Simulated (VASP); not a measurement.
Input of a VASP 6.6.1 run:

Contents of INCAR:

```
  PREC = Accurate
  ENCUT = 500
  EDIFF = 1E-6
  ISMEAR = 0
  SIGMA = 0.02
  LREAL = False
  LASPH = True
  NELM = 120
  ALGO = Normal
  ISIF = 2
  LWAVE = False
  LCHARG = False
  NBANDS = 17
  GGA_COMPAT = False
```

File KPOINTS:

```
Automatic mesh
0
Gamma
  8 8 8
```

POSCAR

```
TePb
1.0
    0.0000000000      3.1904425253      3.1904425253
    3.1904425253      0.0000000000      3.1904425253
    3.1904425253      3.1904425253      0.0000000000
Pb Te
1 1
Direct
    0.0000000000      0.0000000000      0.0000000000
    0.5000000000      0.5000000000      0.5000000000
```

Potentials or basis: VASP PAW LDA potentials, release 64 (Pb_d, Te).

Run with:

```sh
$ cat potpaw_LDA.64/Pb_d/POTCAR potpaw_LDA.64/Te/POTCAR > POTCAR
$ mpirun -np 1 vasp_std > vasp.out
```

**Question.** What does it give for the band gap on the k mesh?

**Answer.** 0.55 eV.

**Question.** What does it give for the pressure?

**Answer.** 0.1 GPa.

Caveat: spin-orbit coupling is left out, which moves the levels of the heavy elements. A k mesh can miss the band edges.

Run time: the LDA single point behind this (2 atoms in its input) needed 48 s (wall time) on one MPI rank of Intel Xeon 8481C. The host was shared with other jobs.
